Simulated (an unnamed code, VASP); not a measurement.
## Hf3F in VASP and in the unnamed code

File INCAR:

```
SYSTEM = Hf3F
PREC = Accurate
ENCUT = 520
EDIFF = 1E-7
ISMEAR = 0
SIGMA = 0.1
LREAL = .False.
LASPH = .True.
NELM = 100
ALGO = Normal
ISIF = 2
LWAVE = .False.
LCHARG = .True.
GGA = PE
LELF = .True.
LVHAR = .True.
NBANDS = 26
```

Contents of KPOINTS:

```
Automatic mesh
0
Gamma
  4 4 4
  0 0 0
```

Contents of POSCAR:

```
Hf3F
1.0
    0.0000000000      3.5337474200      3.5337474200
    3.5337474200      0.0000000000      3.5337474200
    3.5337474200      3.5337474200      0.0000000000
Hf F
3 1
Direct
    0.2500000000      0.2500000000      0.2500000000
    0.7500000000      0.7500000000      0.7500000000
    0.5000000000      0.5000000000      0.5000000000
    0.0000000000      0.0000000000      0.0000000000
```

Input for the unnamed code:

```yaml
crystal:
  lattice:
    - [0.0, 3.53374742, 3.53374742]
    - [3.53374742, 0.0, 3.53374742]
    - [3.53374742, 3.53374742, 0.0]
  atoms:
    - { symbol: Hf, position: [0.25, 0.25, 0.25] }
    - { symbol: Hf, position: [0.75, 0.75, 0.75] }
    - { symbol: Hf, position: [0.5, 0.5, 0.5] }
    - { symbol: F, position: [0.0, 0.0, 0.0] }
basis:
  ecutwfc: 420
kpoints:
  mp_grid: { grid: [4, 4, 4] }
hamiltonian:
  xc: pbe
scf:
  occupations: { method: gaussian, width: 0.1 }
  lower_state_search: "off"
output:
  forces: true
  stress: true
  eigenvalues: true
```

Change from the starting cell: species swapped into the Li3Cd type (Fm-3m, No. 225).

Alike in both runs: task single point; functional PBE; k mesh 4 × 4 × 4; occupations gaussian, width 0.1 eV; no spin polarisation.

|  | VASP | unnamed code |
| --- | --- | --- |
| version | VASP 6.6.1 | unnamed code |
| potentials or method | VASP PAW PBE potentials, release 64 (Hf_pv, F) | scalar-relativistic, plane waves, PAW |
| plane-wave cutoff (eV) | 520 | 420 |
| valence electrons in the cell | 37 | 85 |

```tsv
	VASP	unnamed code	unnamed code less VASP
gap on the k mesh at the Fermi level (eV)	none	none	-
pressure (GPa)	-7.0	-6.6	+0.39
```

A gap of «none» marks a metal or a gap that the smearing closes. The functional is the same, so the differences come from potentials, cutoffs and numerics. VASP's potentials hold 37 valence electrons a cell and the unnamed code's 85, so a difference there can come from the potentials and not from the codes.

The k mesh is coarse, so the values compare programs but aren't converged. Spin-orbit coupling is off throughout.

How long it took:

- unnamed code: 1.8 s of wall time on 1 thread of an AMD EPYC 7B13 (Zen 3), started by `dft run input.yaml --threads 1 --pin off --max-ram 2560MiB --backend cpu --events-out ev --progress --plain --runs-dir out`.

Each run was timed once on a host shared with other jobs, which can slow it. A time includes anything else that the run computed. The unnamed code was a development build.
